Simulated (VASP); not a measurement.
# Ag in VASP: single point with PBE

Aim: the single point of Ag with PBE.

All numbers are computed with VASP 6.6.1; they aren't measurements. Logs are shortened: lines on timing, memory, paths and dates and some standing lists are left out, and cuts for length are marked.

**1. The cell of the first run**

The cell holds a slab with vacuum, 4 atoms: a = 2.936 Å, b = 2.936 Å, c = 29.084 Å, α = 90.00°, β = 90.00°, γ = 120.00°.

**2. Single point, PBE**

Input file INCAR:

```
SYSTEM = Ag
  ALGO = Normal
  DIPOL = 0.5 0.5 0.657
  EDIFF = 1E-6
  ENCUT = 400
  GGA = PE
  GGA_COMPAT = .False.
  IDIPOL = 3
  ISIF = 2
  ISMEAR = 1
  LASPH = .True.
  LCHARG = .False.
  LDIPOL = .True.
  LREAL = .False.
  LWAVE = .False.
  NBANDS = 30
  NELM = 120
  NELMDL = -8
  PREC = Accurate
  SIGMA = 0.1
```

Input file KPOINTS:

```
k-points
0
Gamma
  21 21 1
  0 0 0
```

Input file POSCAR:

```
Ag
1.0
    2.9361876875      0.0000000000      0.0000000000
   -1.4680938438      2.5428131277      0.0000000000
    0.0000000000      0.0000000000     29.0839259378
Ag
4
Direct
    0.6666666667      0.3333333333      0.5331858883
    0.3333333333      0.6666666667      0.6168147089
    0.0000000000      1.0000000000      0.6989069355
    0.6666666667      0.3333333333      0.7810489155
```

Potentials or basis: VASP PAW PBE potentials, release 64 (Ag).

Run with:

```
$ cat potpaw_PBE.64/Ag/POTCAR > POTCAR
$ mpirun -np 1 vasp_std > vasp.out
```

OUTCAR:

```text
SYSTEM = Ag
   EDIFF = 1E-6
   ENCUT = 400
   GGA = PE
   ISIF = 2
   ISMEAR = 1
   LASPH = .True.
   LREAL = .False.
   NELM = 120
   NELMDL = -8
   PREC = Accurate

 ion  position               nearest neighbor table
   1  0.667  0.333  0.533-   2 2.96   2 2.96   2 2.96
   2  0.333  0.667  0.617-   3 2.93   3 2.93   3 2.93   1 2.96   1 2.96   1 2.96
   3  0.000  0.000  0.699-   2 2.93   2 2.93   2 2.93   4 2.93   4 2.93   4 2.93
   4  0.667  0.333  0.781-   3 2.93   3 2.93   3 2.93

  LATTYP: Found a hexagonal cell.
 ALAT       =     2.9361876875
 C/A-ratio  =     9.9053361138

  Lattice vectors:

 A1 = (   2.9361876875,   0.0000000000,   0.0000000000)
 A2 = (  -1.4680938438,   2.5428131277,   0.0000000000)
 A3 = (   0.0000000000,   0.0000000000,  29.0839259378)

Analysis of symmetry for initial positions (statically):
=====================================================================
 Subroutine PRICEL returns:
 Original cell was already a primitive cell.

 Routine SETGRP: Setting up the symmetry group for a
 hexagonal supercell.

 Subroutine GETGRP returns: Found  6 space group operations
 (whereof  6 operations were pure point group operations)
 out of a pool of 24 trial point group operations.

The static configuration has the point symmetry C_3v.

Analysis of symmetry for dynamics (positions and initial velocities):
=====================================================================
 Subroutine PRICEL returns:
 Original cell was already a primitive cell.

 Routine SETGRP: Setting up the symmetry group for a
 hexagonal supercell.

 Subroutine GETGRP returns: Found  6 space group operations
 (whereof  6 operations were pure point group operations)
 out of a pool of 24 trial point group operations.

The dynamic configuration has the point symmetry C_3v.

 Subroutine INISYM returns: Found  6 space group operations
 (whereof  6 operations are pure point group operations),
 and found     1 'primitive' translations

----------------------------------------------------------------------------------------

                                     Primitive cell

  volume of cell :     217.1457

  direct lattice vectors                    reciprocal lattice vectors
     2.936187687  0.000000000  0.000000000     0.340577683  0.196632617  0.000000000
    -1.468093844  2.542813128  0.000000000     0.000000000  0.393265234  0.000000000
[... 96 lines left out ...]
   ISYM   =      2    0-nonsym 1-usesym 2-fastsym
   POTIM  = 0.5000    time-step for ionic-motion
   TEBEG  =    0.0;   TEEND  =   0.0 temperature during run
   PSTRESS=    0.0 pullay stress
   NELECT =      44.0000    total number of electrons
   NUPDOWN=      -1.0000    fix difference up-down
   EMIN   =  10.00;   EMAX   =-10.00  energy-range for DOS
   EFERMI =   0.00;   METHOD = LEGACY
   ISMEAR =     1;   SIGMA  =   0.10  broadening in eV -4-tet -1-fermi 0-gaus
   EFERMI_NEDOS =   21; number of points for ismear=-14 and -15
   IALGO  =     38    algorithm
   IMIX   =      4    mixing-type and parameters
     AMIX     =   0.40;   BMIX     =  1.00
     AMIX_MAG =   1.60;   BMIX_MAG =  1.00
  volume/ion in A,a.u.               =      54.29       366.34
  Fermi-wavevector in a.u.,A,eV,Ry     =   0.961558  1.817080 12.579851  0.924593
  Thomas-Fermi vector in A             =   2.090940
   LORBIT       =      0    0 simple, 1 ext, 2 COOP (PROOUT), +10 PAW based schemes
   GGA     = PE    functional components
   LHFCALC =     F    Hartree Fock is set to
   AEXX    =    0.0000 exact exchange contribution
   IVDW    =     0    specifies the selected vdW correction
   LEPSILON=     F    determine dielectric tensor
   LRPA    =     F    only Hartree local field effects (RPA)
 non-spin polarized calculation
 Methfessel and Paxton  Order N= 1 SIGMA  =   0.10
  energy-cutoff  :      400.00
  volume of cell :      217.15
 maximum number of plane-waves:      3979
 NGX is ok and might be reduce to    20

 dipolmoment           0.000000      0.000000      0.004702 electrons x Angstroem

 number of electron      43.9999996 magnetization

 dipolmoment           0.000000      0.000000     -0.000840 electrons x Angstroem

 Free energy of the ion-electron system (eV)
  ---------------------------------------------------
  ext. energy  EPLUGINS =         0.00000000
  ---------------------------------------------------
  free energy    TOTEN  =       -10.16931205 eV

  energy without entropy =      -10.16799421  energy(sigma->0) =      -10.16887277

 E-fermi :  -0.4207     XC(G=0):  -4.5239

 val. band max:       -0.4379702286   @ k =   0.1429   0.0476   0.0000
 cond. band min:      -0.4037192438   @ k =   0.3333   0.0476   0.0000
 fundamental gap:      0.0342509849
 Fermi energy:        -0.4206964891

 k-point     1 :       0.0000    0.0000    0.0000
  band No.  band energies     occupation
      1      -7.5520      2.00000
      2      -6.6927      2.00000
      3      -6.4031      2.00000
      4      -6.2392      2.00000
      5      -5.1284      2.00000
      6      -5.1089      2.00000
[... 781 lines left out ...]
     29       6.0098      0.00000
     30       7.1320      0.00000

 [... further k-points ...]

------------------------ aborting loop because EDIFF is reached ----------------------------------------

 vacuum level on the upper side and lower side of the slab       (xc-potential included)        -0.045        -0.025

  FORCE on cell =-STRESS in cart. coord.  units (eV):
  Direction    XX          YY          ZZ          XY          YZ          ZX
  --------------------------------------------------------------------------------------
  -------------------------------------------------------------------------------------
  Total       -1.4696104     -1.4696104     -0.4362105      0.0000000      0.0000000     -0.0000000
  in kB      -10.8433010    -10.8433010     -3.2185141      0.0000000      0.0000000     -0.0000000
  external PRESSURE =      -8.3017054 kB  Pullay stress =       0.0000000 kB

 VOLUME and BASIS-vectors are now :
 -----------------------------------------------------------------------------
  energy-cutoff  :      400.00
  volume of cell :      217.15
      direct lattice vectors                 reciprocal lattice vectors
     2.936187687  0.000000000  0.000000000     0.340577683  0.196632617  0.000000000
    -1.468093844  2.542813128  0.000000000     0.000000000  0.393265234  0.000000000
     0.000000000  0.000000000 29.083925938     0.000000000  0.000000000  0.034383254

 POSITION                                       TOTAL-FORCE (eV/Angst)
 -----------------------------------------------------------------------------------
      1.46809      0.84760     15.50714         0.000000      0.000000      0.093969
     -0.00000      1.69521     17.93939         0.000000     -0.000000     -0.083081
      0.00000      0.00000     20.32696        -0.000000      0.000000     -0.015788
      1.46809      0.84760     22.71597         0.000000     -0.000000      0.004901
 -----------------------------------------------------------------------------------
    total drift:                                0.000000      0.000000     -0.001454

  FREE ENERGIE OF THE ION-ELECTRON SYSTEM (eV)
  ---------------------------------------------------
  free  energy   TOTEN  =       -10.1693120501 eV

  energy  without entropy=      -10.1679942080  energy(sigma->0) =      -10.16887277

 vacuum level on the upper side and lower side of the slab         3.982         4.000
```

Run time: 5.1 min. Hardware: 1 thread of Intel Xeon (Emerald Rapids), shared host; peak memory 0.35 GiB.

What came out:

```yaml
Free_energy: -10.1693 eV
Largest_force: 0.094 eV/Å
Band_gap_on_the_k_mesh: zero (bands 22 and 23 overlap by 6.41 eV)
```

Forces in eV/Å, atoms in the order of the input:
```
Ag   0.000  0.000  0.094
Ag   0.000  0.000 -0.083
Ag   0.000  0.000 -0.016
Ag   0.000  0.000  0.005
```

The gap in the log of VASP goes by the Fermi energy; the results here count the filled bands.